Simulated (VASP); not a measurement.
ZnCu, 2 atoms in the cell. Symmetry: Pm-3m, No. 221, cubic system. The conventional cell has a = 2.945 Å, b = 2.945 Å, c = 2.945 Å, α = 90.00°, β = 90.00°, γ = 90.00°. Zn (site symmetry m-3m) has 8 Cu at 2.55 Å and 6 Zn at 2.94 Å within 3.4 Å. Within 3.4 Å of Cu (site symmetry m-3m) lie 8 Zn at 2.55 Å and 6 Cu at 2.94 Å. 

```yaml
Program: VASP 6.6.1
Task: single point
Functional: PBEsol
Potentials_or_basis: VASP PAW PBE potentials, release 64 (Zn, Cu)
Cutoff: 600 eV
k_mesh: 7 × 7 × 7
Occupations: gaussian, width 0.05 eV
Spin: no spin polarisation
Dipole_correction: no
Further_INCAR_settings: ALGO = Normal; EDIFF = 1e-06; NBANDS = 18
```

Potentials or basis: VASP PAW PBE potentials, release 64 (Zn, Cu).

Launch:

```sh
$ cat potpaw_PBE.64/Zn/POTCAR potpaw_PBE.64/Cu/POTCAR > POTCAR
$ mpirun -np 1 vasp_std > vasp.out
```

Hardware: 1 thread of Intel Xeon 8259CL, on a shared host.

Problem. Estimate the wall time of this run.

Solution. Run time: 19 s on 1 thread of Intel Xeon 8259CL (shared host), peak memory 0.14 GiB. Counts: scf iterations 13, k points 20.
